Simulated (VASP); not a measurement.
Wanted: the native input for a VASP 6.6.1 run.

| Property | Result |
| --- | --- |
| Task | single point |
| Functional | r2SCAN |
| Potentials or basis | VASP PAW PBE potentials, release 64 (W_sv, Cu) |
| Cutoff | 660 eV |
| k mesh | 11 × 11 × 11 |
| Occupations | fermi-dirac, width 0.0354 eV |
| Spin | no spin polarisation |
| Dipole correction | no |
| Further INCAR settings | ALGO = Normal; EDIFF = 1e-06; NBANDS = 20 |

The system is CuW.

```
W Cu
1.0
     3.14366    0.00000    0.00000
     0.00000    3.14366    0.00000
     0.00000    0.00000    3.14366
W Cu
1 1
Cartesian
  1.5718 1.5718 1.5718
  0.0000 0.0000 0.0000
```

One way to write it, as run:

POSCAR

```
CuW
1.0
    3.1436584700      0.0000000000      0.0000000000
    0.0000000000      3.1436584700      0.0000000000
    0.0000000000      0.0000000000      3.1436584700
W Cu
1 1
Direct
    0.5000000000      0.5000000000      0.5000000000
    0.0000000000      0.0000000000      0.0000000000
```

INCAR.step1

```
SYSTEM = CuW
PREC = Accurate
ENCUT = 660
ISMEAR = -1
SIGMA = 0.0354
LREAL = .False.
LASPH = .True.
NELM = 120
NBANDS = 20
GGA = PE
ALGO = Normal
EDIFF = 1E-5
LWAVE = .True.
LCHARG = .False.
GGA_COMPAT = .False.
```

INCAR.step2

```
SYSTEM = CuW
PREC = Accurate
ENCUT = 660
EDIFF = 1E-6
ISMEAR = -1
SIGMA = 0.0354
LREAL = .False.
LASPH = .True.
NELM = 120
ALGO = Normal
ISIF = 2
LWAVE = .False.
LCHARG = .True.
METAGGA = R2SCAN
LMIXTAU = .True.
LELF = .True.
LVHAR = .True.
NBANDS = 20
ISTART = 1
GGA_COMPAT = .False.
```

KPOINTS

```
regular mesh
0
Gamma
  11 11 11
  0 0 0
```

Potentials or basis: VASP PAW PBE potentials, release 64 (W_sv, Cu).

The run is started by

```bash
$ cat potpaw_PBE.64/W_sv/POTCAR potpaw_PBE.64/Cu/POTCAR > POTCAR
$ cp INCAR.step1 INCAR
$ mpirun -np 1 vasp_std > vasp.out
$ cp INCAR.step2 INCAR
$ mpirun -np 1 vasp_std > vasp.out
```

It gave:

- Pressure: -24.1 GPa
- Band gap on the k mesh: zero (an odd number of electrons rules out a gap without spin polarisation)

Caveat: the cell stands under tension; the PAW data sets were made with another functional, which shifts forces and pressure a little; spin-orbit coupling is left out, which moves the levels of the heavy elements.

Wall time 2.5 min on 1 thread of Intel(R) Xeon(R) Processor (Emerald Rapids) (shared host), peak memory 0.2 GiB.
